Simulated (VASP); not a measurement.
A run of VASP 6.6.1 is set up as follows.

Contents of POSCAR:

```
CuI
1.0
    0.0000000000      3.0713927327      3.0713927327
    3.0713927327      0.0000000000      3.0713927327
    3.0713927327      3.0713927327      0.0000000000
Cu I
1 1
Direct
    0.2500000000      0.2500000000      0.2500000000
    0.0000000000      0.0000000000      0.0000000000
```

Contents of INCAR.step1:

```
PREC = Accurate
ENCUT = 660
ISMEAR = 0
SIGMA = 0.01
LREAL = F
LASPH = T
NELM = 120
NBANDS = 16
GGA = PE
ALGO = Normal
EDIFF = 1E-5
LWAVE = T
LCHARG = F
GGA_COMPAT = F
```

Contents of INCAR.step2:

```
PREC = Accurate
ENCUT = 660
EDIFF = 1E-6
ISMEAR = 0
SIGMA = 0.01
LREAL = F
LASPH = T
NELM = 120
ALGO = Normal
ISIF = 2
LWAVE = F
LCHARG = T
METAGGA = R2SCAN
LMIXTAU = T
LELF = T
LVHAR = T
NBANDS = 16
ISTART = 1
GGA_COMPAT = F
```

Contents of KPOINTS:

```
regular mesh
0
Gamma
  6 6 6
```

Potentials or basis: VASP PAW PBE potentials, release 64 (Cu, I).

The run is started by

```bash
$ cat potpaw_PBE.64/Cu/POTCAR potpaw_PBE.64/I/POTCAR > POTCAR
$ cp INCAR.step1 INCAR
$ mpirun -np 1 vasp_std > vasp.out
$ cp INCAR.step2 INCAR
$ mpirun -np 1 vasp_std > vasp.out
```

Question: Estimate the band gap on the k mesh.

Answer: 1.51 eV.

Question: Estimate the pressure.

Answer: -2.2 GPa.

Caveat: the PAW data sets were made with another functional, which shifts forces and pressure a little; spin-orbit coupling is left out, which moves the levels of the heavy elements. r2SCAN opens gaps a little over a GGA but as a rule still falls short of measured ones.

Timing: the r2SCAN single point behind this (2 atoms in its input) took 2.1 min of wall time on one MPI rank of Intel Xeon 8481C. The host was shared, so the time is rough.
